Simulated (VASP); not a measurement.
Write the native input for VASP 6.6.1 that does the following.

```yaml
Task: single point
Functional: PBEsol
Potentials_or_basis: VASP PAW PBE potentials, release 64 (Be)
Cutoff: 600 eV
k_mesh: 9 × 9 × 5
Occupations: fermi-dirac, width 0.05 eV
Spin: no spin polarisation
Dipole_correction: no
Further_INCAR_settings: ALGO = Normal; EDIFF = 1e-06; NBANDS = 9
```

The structure of Be lies in POSCAR:

```
Be
1.0
    2.2596103708      0.0000000000      0.0000000000
   -1.1298051854      1.9568799838      0.0000000000
    0.0000000000      0.0000000000      3.5439089813
Be
2
Direct
    0.3333333333      0.6666666667      0.2500000000
    0.6666666667      0.3333333333      0.7500000000
```

One way to write it, as run:

INCAR

```
PREC     = Accurate       # precision mode
ENCUT    = 600            # plane-wave cutoff, eV
EDIFF    = 1E-6           # SCF threshold, eV
ISMEAR   = -1             # smearing method
SIGMA    = 0.05           # smearing width, eV
LREAL    = F              # projectors in reciprocal space
LASPH    = T              # aspherical terms in the spheres
NELM     = 120            # most SCF steps
ALGO     = Normal         # electronic algorithm
ISIF     = 2              # what is computed and relaxed
LWAVE    = F              # write WAVECAR
LCHARG   = F              # write CHGCAR
GGA      = PS             # functional
NBANDS   = 9              # bands
GGA_COMPAT= F
```

KPOINTS

```
Automatic mesh
0
Gamma
  9 9 5
```

Potentials or basis: VASP PAW PBE potentials, release 64 (Be).

Run with:

```console
$ cat potpaw_PBE.64/Be/POTCAR > POTCAR
$ mpirun -np 1 vasp_std > vasp.out
```

Results of the run:

```yaml
Pressure: 0.4 GPa
Band_gap_on_the_k_mesh: zero (bands 2 and 3 overlap by 2.13 eV)
```

Caveat: the PAW data sets were made with another functional, which shifts forces and pressure a little.

It took 5.4 s on 1 thread of Intel Xeon 8481C, on a shared host, peak memory 0.12 GiB.
